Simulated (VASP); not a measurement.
# ZnClF in VASP: further runs, part 2 of 2

VASP 6.6.1.

### Step 4. Relaxation of cell and atoms, LDA

This run uses another cell than the first one.

The input, INCAR:

```
SYSTEM = ZnClF
PREC     = Accurate       ! precision mode
ENCUT    = 700            ! plane-wave cutoff, eV
EDIFF    = 1E-7           ! SCF threshold, eV
ISMEAR   = -1             ! smearing method
SIGMA    = 0.02           ! smearing width, eV
LREAL    = .FALSE.        ! projectors in reciprocal space
LASPH    = .TRUE.         ! aspherical terms in the spheres
NELM     = 120            ! most SCF steps
ALGO     = Normal         ! electronic algorithm
ISIF     = 3              ! what is computed and relaxed
LWAVE    = .FALSE.        ! write WAVECAR
LCHARG   = .FALSE.        ! write CHGCAR
LDIPOL   = .TRUE.       
IDIPOL   = 3            
DIPOL    = 0.5 0.5 0.317
GGA      = CA             ! functional
IBRION   = 2              ! ionic algorithm
NSW      = 80             ! ionic steps
EDIFFG   = -0.005         ! ionic threshold
GGA_COMPAT= .FALSE.      
NELMIN   = 4            
NELMDL   = -8           
LATTICE_CONSTRAINTS= .TRUE. .TRUE. .FALSE.
```

The input, KPOINTS:

```
regular mesh
0
G
  12 12 1
  0 0 0
```

The input, POSCAR:

```
ZnClF
1.0
    3.4023583732      0.0000000000      0.0000000000
   -1.7011791866      2.9465287840      0.0000000000
    0.0000000000      0.0000000000     28.3494234352
Zn F Cl
1 1 1
Direct
    0.0000000000      0.0000000000      0.3234018744
    0.3333333333      0.6666666667      0.3556394142
    0.6666666667      0.3333333333      0.2733590331
```

Potentials or basis: VASP PAW LDA potentials, release 64 (Zn, F, Cl).

Launch:

```bash
cat potpaw_LDA.64/Zn/POTCAR potpaw_LDA.64/F/POTCAR potpaw_LDA.64/Cl/POTCAR > POTCAR
mpirun -np 1 vasp_std > vasp.out
```

It took 12 min on 1 thread of Intel Xeon 6975P-C (Granite Rapids), shared host; peak memory 0.53 GiB.

It converged, with:

```yaml
Free_energy: -11.1988 eV
Relaxed_cell: a = 3.291 Å, b = 3.291 Å, c = 28.349 Å, α = 90.00°, β = 90.00°, γ = 120.00°
Space_group_after_relaxing_to_0.1_Å: P3m1 (No. 156)
Energy_gained_by_relaxing: 29.8 meV/atom
Ionic_steps: 11
Band_gap_on_the_k_mesh: 3.33 eV
```

Step by step:
| step | energy change (eV) | largest force (eV/Å) | pressure (GPa) | volume (Å³) |
| --- | --- | --- | --- | --- |
| 1 | 0.0000 | 0.6010 | -1.12 | 284.21 |
| 2 | -0.0859 | 0.1988 | 0.24 | 263.71 |
| 3 | -0.0889 | 0.0703 | 0.00 | 266.67 |
| 4 | -0.0888 | 0.0664 | -0.03 | 267.01 |
| 5 | -0.0891 | 0.0148 | -0.03 | 266.76 |
| 6 | -0.0892 | 0.0141 | -0.03 | 266.64 |
| 7 | -0.0892 | 0.0205 | 0.00 | 266.08 |
| 8 | -0.0892 | 0.0210 | 0.00 | 266.04 |
| 9 | -0.0893 | 0.0114 | 0.00 | 265.96 |
| 10 | -0.0893 | 0.0075 | -0.01 | 265.88 |
| 11 | -0.0893 | 0.0008 | -0.02 | 265.92 |

Final structure:
```
Zn F Cl
1.0
     3.29106    0.00000    0.00000
    -1.64553    2.85014    0.00000
     0.00000    0.00000   28.34942
Zn F Cl
1 1 1
Direct
  0.00000 0.00000 0.32340
  0.33333 0.66667 0.35501
  0.66667 0.33333 0.27398
```

Levels at points of the mesh, in eV from the valence-band top:
```
           k point  band 11  band 12  band 13  band 14  band 15  band 16
(0.00, 0.00, 0.00)    -2.20     0.00     0.00     3.33     6.64     7.36
(0.50, 0.00, 0.00)    -2.80    -1.13    -0.56     5.12     7.50     9.03
```

Caveat: the relaxation moved the vacuum too, so the length across it says nothing of the material.

### Step 5. Relaxation of cell and atoms, r2SCAN

This run uses another cell than the first one.

POSCAR is that of step 4.

The input, INCAR.step1:

```
SYSTEM = ZnClF
PREC = Accurate ; ENCUT = 770
ISMEAR = -1 ; SIGMA = 0.02
LREAL = .False. ; LASPH = .True.
NELM = 120 ; LDIPOL = .True.
IDIPOL = 3 ; DIPOL = 0.5 0.5 0.317
GGA = PE ; ALGO = Normal
EDIFF = 1E-5 ; LWAVE = .True.
LCHARG = .False. ; GGA_COMPAT = .False.
IBRION = 2 ; ISIF = 3
EDIFFG = -0.005 ; NELMIN = 4
NSW = 100 ; NELMDL = -8
LATTICE_CONSTRAINTS = .TRUE. .TRUE. .FALSE.
```

The input, INCAR.step2:

```
SYSTEM = ZnClF
PREC = Accurate ; ENCUT = 770
EDIFF = 1E-7 ; ISMEAR = -1
SIGMA = 0.02 ; LREAL = .False.
LASPH = .True. ; NELM = 120
ALGO = Normal ; ISIF = 3
LWAVE = .False. ; LCHARG = .False.
LDIPOL = .True. ; IDIPOL = 3
DIPOL = 0.5 0.5 0.317 ; METAGGA = R2SCAN
LMIXTAU = .True. ; IBRION = 2
NSW = 80 ; EDIFFG = -0.005
ISTART = 1 ; GGA_COMPAT = .False.
NELMIN = 4 ; LATTICE_CONSTRAINTS = .TRUE. .TRUE. .FALSE.
```

The input, KPOINTS:

```
Automatic mesh
0
Gamma
  12 12 1
  0 0 0
```

Potentials or basis: VASP PAW PBE potentials, release 64 (Zn, F, Cl).

Launch:

```bash
cat potpaw_PBE.64/Zn/POTCAR potpaw_PBE.64/F/POTCAR potpaw_PBE.64/Cl/POTCAR > POTCAR
cp INCAR.step1 INCAR
mpirun -np 1 vasp_std > vasp.out
cp INCAR.step2 INCAR
mpirun -np 1 vasp_std > vasp.out
```

Wall time 71 min (1 thread of Intel Xeon 6975P-C (Granite Rapids), shared host); peak memory 0.88 GiB.

Results (log left out):

| Property | Result |
| --- | --- |
| Free energy | -23.4966 eV |
| Relaxed cell | a = 3.356 Å, b = 3.356 Å, c = 28.349 Å, α = 90.00°, β = 90.00°, γ = 120.00° |
| Space group after relaxing (to 0.1 Å) | P3m1 (No. 156) |
| Energy gained by relaxing | 5.5 meV/atom |
| Ionic steps | 7 |
| Largest force after relaxing | 0.004 eV/Å |
| Band gap on the k mesh | 4.12 eV |

Forces on the atoms (eV/Å):
```
Zn   0.000  0.000 -0.001
F    0.000  0.000  0.004
Cl   0.000  0.000 -0.003
```

The path:
| step | energy change (eV) | largest force (eV/Å) | pressure (GPa) | volume (Å³) |
| --- | --- | --- | --- | --- |
| 1 | 0.0000 | 0.2486 | -0.47 | 284.21 |
| 2 | -0.0162 | 0.0754 | 0.08 | 275.52 |
| 3 | -0.0164 | 0.0465 | 0.01 | 276.56 |
| 4 | -0.0164 | 0.0457 | 0.00 | 276.73 |
| 5 | -0.0165 | 0.0087 | -0.01 | 276.66 |
| 6 | -0.0165 | 0.0051 | -0.01 | 276.64 |
| 7 | -0.0165 | 0.0041 | -0.01 | 276.60 |

Final structure:
```
Zn F Cl
1.0
     3.35649    0.00000    0.00000
    -1.67824    2.90680    0.00000
     0.00000    0.00000   28.34942
Zn F Cl
1 1 1
Direct
  0.00000 0.00000 0.32351
  0.33333 0.66667 0.35525
  0.66667 0.33333 0.27364
```

Levels at points of the mesh, in eV from the valence-band top:
```tsv
k point	band 10	band 11	band 12	band 13	band 14	band 15	band 16	band 17
(0.00, 0.00, 0.00)	-2.46	-2.01	0.00	0.00	4.12	7.51	7.76	8.08
(0.50, 0.00, 0.00)	-3.24	-2.60	-1.04	-0.51	5.91	8.50	9.92	10.86
```

Caveat: the relaxation moved the vacuum too, so the length across it says nothing of the material; the PAW data sets were made with another functional, which shifts forces and pressure a little.

### Step 6. The runs side by side

```tsv
level	potentials or basis	cell	cutoff (eV)	gap on the mesh (eV)	relaxed volume (Å³/atom)
PBE	VASP PAW PBE potentials, release 64 (Zn, F, Cl)	relaxed from a = 2.799, b = 2.799, c = 18.000 Å, angles 90.0, 90.0, 120.0°, 3 atoms, atomic positions A	700	3.48	60.04
PBEsol	VASP PAW PBE potentials, release 64 (Zn, F, Cl)	relaxed from a = 3.402, b = 3.402, c = 28.349 Å, angles 90.0, 90.0, 120.0°, 3 atoms, atomic positions B	700	3.48	91.30
LDA	VASP PAW LDA potentials, release 64 (Zn, F, Cl)	relaxed from a = 3.402, b = 3.402, c = 28.349 Å, angles 90.0, 90.0, 120.0°, 3 atoms, atomic positions B	700	3.33	88.64
r2SCAN	VASP PAW PBE potentials, release 64 (Zn, F, Cl)	relaxed from a = 3.402, b = 3.402, c = 28.349 Å, angles 90.0, 90.0, 120.0°, 3 atoms, atomic positions B	770	4.12	92.20
```

Alike in all rows: task relaxation of cell and atoms; no spin polarisation; k mesh 12 × 12 × 1; smearing fermi-dirac 0.02 eV.

Caveats: the relaxation moved the vacuum too, so the length across it says nothing of the material; the PAW data sets were made with another functional, which shifts forces and pressure a little (at least some runs); the volume moved by over 15 % at a fixed basis, so the end points are rough (at least some runs).

Total energies depend on the potentials used, so only differences within one code and one set of settings carry meaning.
